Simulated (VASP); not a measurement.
# H2CO in VASP: single point with r2SCAN

Aim: the single point of H2CO with r2SCAN.

All numbers are computed with VASP 6.6.1; they aren't measurements. Logs are shortened: lines on timing, memory, paths and dates and some standing lists are left out, and cuts for length are marked.

**1. The cell of the first run**

The cell holds a disordered packing, 24 atoms: a = 7.153 Å, b = 7.153 Å, c = 7.153 Å, α = 90.00°, β = 90.00°, γ = 90.00°.

**2. Single point, r2SCAN**

POSCAR

```
H2CO
1.0
    7.1530900000      0.0000000000      0.0000000000
    0.0000000000      7.1530900000      0.0000000000
    0.0000000000      0.0000000000      7.1530900000
O C H
6 6 12
Direct
    0.4410122059      0.2870367911      1.0379710027
    0.2160884317      0.3997992476      0.4720197845
    0.7796770347      0.5130230432      0.3236223786
    0.2355904931      0.8686735383      0.5668319565
    0.8928868503      1.0009939760      0.0851659912
   -0.1918890997      0.2099372439      0.6710386700
    0.4682032520      0.2351431339      0.8837159885
    0.1439098348      0.3650310565      0.3173453710
    0.6882759758      0.3838061593      0.3404263053
    0.3736986393      0.7589587157      0.6054446400
    0.8083639378      0.8536031282      0.0676351059
   -0.0332723341      0.2192758654      0.7379468174
    0.4440039200      0.3325136410      0.7575607185
    0.5102270487      0.0875006466      0.8646473063
    0.1271059081      0.4551459579      0.1861433311
    0.0311473783      0.2376595290      0.3047773759
    0.5259824775      0.4080474312      0.3770817926
    0.6959789406      0.2292995055      0.3209801638
    0.5123100646      0.7650400037      0.5335596225
    0.3476819109      0.6264705183      0.7005503915
    0.8611243533      0.7195911138     -0.0151962299
    0.6623571072      0.8475637801      0.1330753562
   -0.0044875711      0.3258451942      0.8533095487
    0.0713537786      0.1102600415      0.6997535331
```

INCAR.step1

```
SYSTEM = H2CO
ALGO = Normal ; EDIFF = 1E-5
ENCUT = 580 ; GGA = PE
GGA_COMPAT = .False. ; ISMEAR = -1
LASPH = .True. ; LCHARG = .False.
LREAL = .False. ; LWAVE = .True.
NBANDS = 54 ; NELM = 120
PREC = Accurate ; SIGMA = 0.05
```

INCAR.step2

```
SYSTEM = H2CO
ALGO = Normal ; EDIFF = 1E-6
ENCUT = 580 ; GGA_COMPAT = .False.
ISIF = 2 ; ISMEAR = -1
ISTART = 1 ; LASPH = .True.
LCHARG = .False. ; LMIXTAU = .True.
LREAL = .False. ; LWAVE = .False.
METAGGA = R2SCAN ; NBANDS = 54
NELM = 120 ; PREC = Accurate
SIGMA = 0.05
```

KPOINTS

```
k-points
0
Gamma
  1 1 1
  0 0 0
```

Potentials or basis: VASP PAW PBE potentials, release 64 (O, C, H).

Started as:

```bash
cat potpaw_PBE.64/O/POTCAR potpaw_PBE.64/C/POTCAR potpaw_PBE.64/H/POTCAR > POTCAR
cp INCAR.step1 INCAR
mpirun -np 1 vasp_gam > vasp.out
cp INCAR.step2 INCAR
mpirun -np 1 vasp_gam > vasp.out
```

OUTCAR:

```text
SYSTEM = H2CO
   EDIFF = 1E-6
   ENCUT = 580
   ISIF = 2
   ISMEAR = -1
   ISTART = 1
   LASPH = .True.
   LREAL = .False.
   METAGGA = R2SCAN
   NELM = 120
   PREC = Accurate

 ion  position               nearest neighbor table
   1  0.441  0.287  0.038-   7 1.18
   2  0.216  0.400  0.472-   8 1.25
   3  0.780  0.513  0.324-   9 1.14
   4  0.236  0.869  0.567-  10 1.29
   5  0.893  0.001  0.085-  11 1.22
   6  0.808  0.210  0.671-  12 1.23
   7  0.468  0.235  0.884-  14 1.11  13 1.15   1 1.18
   8  0.144  0.365  0.317-  15 1.14  16 1.22   2 1.25
   9  0.688  0.384  0.340-  18 1.12   3 1.14  17 1.20
  10  0.374  0.759  0.605-  19 1.12  20 1.18   4 1.29
  11  0.808  0.854  0.068-  22 1.15  21 1.19   5 1.22
  12  0.967  0.219  0.738-  24 1.11  23 1.14   6 1.23
  13  0.444  0.333  0.758-   7 1.15
  14  0.510  0.088  0.865-   7 1.11
  15  0.127  0.455  0.186-   8 1.14
  16  0.031  0.238  0.305-   8 1.22
  17  0.526  0.408  0.377-   9 1.20
  18  0.696  0.229  0.321-   9 1.12
  19  0.512  0.765  0.534-  10 1.12
  20  0.348  0.626  0.701-  10 1.18
  21  0.861  0.720  0.985-  11 1.19
  22  0.662  0.848  0.133-  11 1.15
  23  0.996  0.326  0.853-  12 1.14
  24  0.071  0.110  0.700-  12 1.11

  LATTYP: Found a simple cubic cell.
 ALAT       =     7.1530900000

  Lattice vectors:

 A1 = (   7.1530900000,   0.0000000000,   0.0000000000)
 A2 = (   0.0000000000,   7.1530900000,   0.0000000000)
 A3 = (   0.0000000000,   0.0000000000,   7.1530900000)

Analysis of symmetry for initial positions (statically):
=====================================================================
 Subroutine PRICEL returns:
 Original cell was already a primitive cell.

 Routine SETGRP: Setting up the symmetry group for a
 simple cubic supercell.

 Subroutine GETGRP returns: Found  1 space group operations
 (whereof  1 operations were pure point group operations)
 out of a pool of 48 trial point group operations.

The static configuration has the point symmetry C_1 .

Analysis of symmetry for dynamics (positions and initial velocities):
=====================================================================
 Subroutine PRICEL returns:
 Original cell was already a primitive cell.

 Routine SETGRP: Setting up the symmetry group for a
 simple cubic supercell.

 Subroutine GETGRP returns: Found  1 space group operations
 (whereof  1 operations were pure point group operations)
 out of a pool of 48 trial point group operations.

The dynamic configuration has the point symmetry C_1 .

 Subroutine INISYM returns: Found  1 space group operations
 (whereof  1 operations are pure point group operations),
 and found     1 'primitive' translations

----------------------------------------------------------------------------------------

                                     Primitive cell

  volume of cell :     366.0000

  direct lattice vectors                    reciprocal lattice vectors
     7.153090000  0.000000000  0.000000000     0.139799723  0.000000000  0.000000000
     0.000000000  7.153090000  0.000000000     0.000000000  0.139799723  0.000000000
     0.000000000  0.000000000  7.153090000     0.000000000  0.000000000  0.139799723

  length of vectors
     7.153090000  7.153090000  7.153090000     0.139799723  0.139799723  0.139799723

  position of ions in fractional coordinates (direct lattice)
     0.441012206  0.287036791  0.037971003
     0.216088432  0.399799248  0.472019784
     0.779677035  0.513023043  0.323622379
     0.235590493  0.868673538  0.566831957
     0.892886850  0.000993976  0.085165991
     0.808110900  0.209937244  0.671038670
[... 16 lines left out ...]
     0.995512429  0.325845194  0.853309549
     0.071353779  0.110260041  0.699753533

  ion indices of the primitive-cell ions
   primitive index   ion index
                 1           1
                 2           2
                 3           3
                 4           4
                 5           5
                 6           6
[... 16 lines left out ...]
                23          23
                24          24

----------------------------------------------------------------------------------------

 KPOINTS: k-points

Automatic generation of k-mesh.
 Grid dimensions read from file:
 generate k-points for:    1    1    1

 Generating k-lattice:

  Cartesian coordinates                     Fractional coordinates (reciprocal lattice)
     0.139799723  0.000000000  0.000000000     1.000000000  0.000000000  0.000000000
     0.000000000  0.139799723  0.000000000     0.000000000  1.000000000  0.000000000
     0.000000000  0.000000000  0.139799723     0.000000000  0.000000000  1.000000000

  Length of vectors
     0.139799723  0.139799723  0.139799723

  Shift w.r.t. Gamma in fractional coordinates (k-lattice)
     0.000000000  0.000000000  0.000000000

 Subroutine IBZKPT returns following result:
 ===========================================

 Found      1 irreducible k-points:

 Following reciprocal coordinates:
            Coordinates               Weight
  0.000000  0.000000  0.000000      1.000000
   k-points           NKPTS =      1   k-points in BZ     NKDIM =      1   number of bands    NBANDS=     54
   number of dos      NEDOS =    301   number of ions     NIONS =     24
   total plane-waves  NPLWV = 175616
   dimension x,y,z NGX =    56 NGY =   56 NGZ =   56
   dimension x,y,z NGXF=   112 NGYF=  112 NGZF=  112
   ions per type =               6   6  12
   NGX,Y,Z   is equivalent  to a cutoff of  13.02, 13.02, 13.02 a.u.
   NGXF,Y,Z  is equivalent  to a cutoff of  26.03, 26.03, 26.03 a.u.
 SYSTEM =  H2CO
   PREC   = accura    normal or accurate (medium, high low for compatibility)
   ISTART =      1    job   : 0-new  1-cont  2-samecut
   ICHARG =      0    charge: 1-file 2-atom 10-const
   ISPIN  =      1    spin polarized calculation?
   LNONCOLLINEAR =      F non collinear calculations
   LSORBIT =      F    spin-orbit coupling
   LASPH  =      T    aspherical Exc in radial PAW
   ENCUT  =  580.0 eV  42.63 Ry    6.53 a.u.  14.05 14.05 14.05*2*pi/ulx,y,z
   NELM   =    120;   NELMIN=  2; NELMDL=  0     # of ELM steps
   EDIFF  = 0.1E-05   stopping-criterion for ELM
   LREAL  =      F    real-space projection
   EDIFFG = 0.1E-04   stopping-criterion for IOM
   NSW    =      0    number of steps for IOM
   IBRION =     -1    ionic relax: 0-MD 1-quasi-New 2-CG
   NFREE  =      0    steps in history (QN), initial steepest desc. (CG)
   ISIF   =      2    stress and relaxation
   ISYM   =      2    0-nonsym 1-usesym 2-fastsym
   POTIM  = 0.5000    time-step for ionic-motion
   TEBEG  =    0.0;   TEEND  =   0.0 temperature during run
   PSTRESS=    0.0 pullay stress
   NELECT =      72.0000    total number of electrons
   NUPDOWN=      -1.0000    fix difference up-down
   EMIN   =  10.00;   EMAX   =-10.00  energy-range for DOS
   EFERMI =   0.00;   METHOD = LEGACY
   ISMEAR =    -1;   SIGMA  =   0.05  broadening in eV -4-tet -1-fermi 0-gaus
   EFERMI_NEDOS =   21; number of points for ismear=-14 and -15
   IALGO  =     38    algorithm
   IMIX   =      4    mixing-type and parameters
     AMIX     =   0.40;   BMIX     =  1.00
     AMIX_MAG =   1.60;   BMIX_MAG =  1.00
  volume/ion in A,a.u.               =      15.25       102.91
  Fermi-wavevector in a.u.,A,eV,Ry     =   0.952121  1.799247 12.334140  0.906534
  Thomas-Fermi vector in A             =   2.080654
   LORBIT       =      0    0 simple, 1 ext, 2 COOP (PROOUT), +10 PAW based schemes
   METAGGA = R2SCAN    functional components
   LHFCALC =     F    Hartree Fock is set to
   AEXX    =    0.0000 exact exchange contribution
   IVDW    =     0    specifies the selected vdW correction
   LEPSILON=     F    determine dielectric tensor
   LRPA    =     F    only Hartree local field effects (RPA)
 non-spin polarized calculation
  energy-cutoff  :      580.00
  volume of cell :      366.00
 maximum number of plane-waves:      5817
   NGX = 29   NGY = 29   NGZ = 29

 number of electron      71.9999993 magnetization

 Free energy of the ion-electron system (eV)
  ---------------------------------------------------
  ext. energy  EPLUGINS =         0.00000000
  ---------------------------------------------------
  free energy    TOTEN  =      -142.59851654 eV

  energy without entropy =     -142.59851654  energy(sigma->0) =     -142.59851654

 E-fermi :  -1.9665     XC(G=0):  -6.1802

 val. band max:       -3.2648718689   @ k =   0.0000   0.0000   0.0000
 cond. band min:      -0.1032526053   @ k =   0.0000   0.0000   0.0000
 fundamental gap:      3.1616192635
 Fermi energy:        -1.9665072733

 k-point     1 :       0.0000    0.0000    0.0000
  band No.  band energies     occupation
      1     -26.4557      2.00000
      2     -25.8657      2.00000
      3     -25.3430      2.00000
      4     -24.8373      2.00000
      5     -24.7202      2.00000
      6     -24.0697      2.00000
[... 40 lines left out ...]
     47       4.5814      0.00000
     48       4.7687      0.00000
 [bands above 48 left out]

------------------------ aborting loop because EDIFF is reached ----------------------------------------

  FORCE on cell =-STRESS in cart. coord.  units (eV):
  Direction    XX          YY          ZZ          XY          YZ          ZX
  --------------------------------------------------------------------------------------
  -------------------------------------------------------------------------------------
  Total       -7.8106797     -6.2284448     -5.3496679      5.5942882      1.2037367     -3.2680021
  in kB      -34.1915147    -27.2652282    -23.4183522     24.4891863      5.2693982    -14.3057897
  external PRESSURE =     -28.2916983 kB  Pullay stress =       0.0000000 kB

 VOLUME and BASIS-vectors are now :
 -----------------------------------------------------------------------------
  energy-cutoff  :      580.00
  volume of cell :      366.00
      direct lattice vectors                 reciprocal lattice vectors
     7.153090000  0.000000000  0.000000000     0.139799723  0.000000000  0.000000000
     0.000000000  7.153090000  0.000000000     0.000000000  0.139799723  0.000000000
     0.000000000  0.000000000  7.153090000     0.000000000  0.000000000  0.139799723

 POSITION                                       TOTAL-FORCE (eV/Angst)
 -----------------------------------------------------------------------------------
      3.15460      2.05320      0.27161        -0.436443      1.218706      2.755815
      1.54570      2.85980      3.37640        -0.379204     -0.230488     -2.969589
      5.57710      3.66970      2.31490         5.463774      4.874125     -0.986469
      1.68520      6.21370      4.05460         4.275474     -2.863803      1.223486
      6.38690      0.00711      0.60920        -0.023864     -1.302916     -0.504416
      5.78049      1.50170      4.80000         1.204392      0.305934      0.362268
[... 16 lines left out ...]
      7.12099      2.33080      6.10380         0.195680     -0.610456     -0.887229
      0.51040      0.78870      5.00540        -0.023880      0.631909      0.146556
 -----------------------------------------------------------------------------------
    total drift:                               -0.002601     -0.001151     -0.001181

  FREE ENERGIE OF THE ION-ELECTRON SYSTEM (eV)
  ---------------------------------------------------
  free  energy   TOTEN  =      -142.5985165415 eV

  energy  without entropy=     -142.5985165414  energy(sigma->0) =     -142.59851654
```

Run time: 6.3 min. Hardware: 1 thread of Intel Xeon (Emerald Rapids), shared host; peak memory 0.45 GiB.

Results:

| Property | Result |
| --- | --- |
| Free energy | -142.5985 eV |
| Pressure | -2.8 GPa |
| Largest force | 10.009 eV/Å |

Forces in eV/Å, atoms in the order of the input:
```
O   -0.436  1.219  2.756
O   -0.379 -0.230 -2.970
O    5.464  4.874 -0.986
O    4.275 -2.864  1.223
O   -0.024 -1.303 -0.504
O    1.204  0.306  0.362
C    0.005 -0.320 -2.852
C   -3.038 -0.883  1.572
C   -8.556 -5.022  1.323
C   -4.240  0.712 -0.606
C   -0.491  0.088 -0.002
C   -1.351 -0.376  0.362
H    0.340 -1.052  0.714
H    0.104  0.058 -0.694
H    1.218 -0.224  1.181
H    2.098  1.391  0.217
H    1.551 -0.140  0.011
H    1.587  0.328 -0.254
H   -0.430  0.363  0.284
H    0.406  1.835 -0.867
H   -0.408  1.705  0.997
H    0.929 -0.486 -0.526
H    0.196 -0.610 -0.887
H   -0.024  0.632  0.147
```

Stress tensor (GPa, compression positive):
```
-3.42  2.45 -1.43
 2.45 -2.73  0.53
-1.43  0.53 -2.34
```

Levels at points of the mesh, in eV from the Fermi level:
```csv
k point,band 33,band 34,band 35,band 36,band 37,band 38,band 39,band 40
"(0.00, 0.00, 0.00)",-1.75,-1.66,-1.61,-1.30,1.86,2.10,2.37,2.69
```

Caveat: the k points lie up to 0.88 Å⁻¹ apart, too coarse for converged energies, forces and pressures; the PAW data sets were made with another functional, which shifts forces and pressure a little.
